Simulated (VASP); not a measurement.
Set up this calculation in VASP 6.6.1, as the native input.

```yaml
Task: single point
Functional: PBEsol
Potentials_or_basis: VASP PAW PBE potentials, release 64 (V_sv, N)
Cutoff: 600 eV
k_mesh: 18 × 18 × 18
Occupations: gaussian, width 0.1 eV
Spin: no spin polarisation
Dipole_correction: no
Further_INCAR_settings: ALGO = Normal; EDIFF = 1e-06; NBANDS = 16
```

The structure of VN lies in POSCAR:

```
VN
1.0
    0.0000000000      2.0364664716      2.0364664716
    2.0364664716      0.0000000000      2.0364664716
    2.0364664716      2.0364664716      0.0000000000
V N
1 1
Direct
    0.5000000000      0.5000000000      0.5000000000
    0.0000000000      0.0000000000      0.0000000000
```

These files were run (other wordings do the same):

INCAR

```
SYSTEM = VN
PREC = Accurate
ENCUT = 600
EDIFF = 1E-6
ISMEAR = 0
SIGMA = 0.1
LREAL = .FALSE.
LASPH = .TRUE.
NELM = 120
ALGO = Normal
ISIF = 2
LWAVE = .FALSE.
LCHARG = .FALSE.
GGA = PS
NBANDS = 16
GGA_COMPAT = .FALSE.
```

KPOINTS

```
Automatic mesh
0
G
  18 18 18
  0 0 0
```

Potentials or basis: VASP PAW PBE potentials, release 64 (V_sv, N).

Launch:

```bash
$ cat potpaw_PBE.64/V_sv/POTCAR potpaw_PBE.64/N/POTCAR > POTCAR
$ mpirun -np 1 vasp_std > vasp.out
```

Results of the run:

```json
{"Pressure": "0.5 GPa", "Band gap on the k mesh": "zero (band 9 reaches 13.03 eV, above the bottom of band 10 at 10.75 eV)"}
```

Caveat: the PAW data sets were made with another functional, which shifts forces and pressure a little; the run has no spin polarisation.

Wall time 17 s on 1 thread of Intel(R) Xeon(R) 6975P-C (Granite Rapids), with other jobs on the host, peak memory 0.18 GiB.
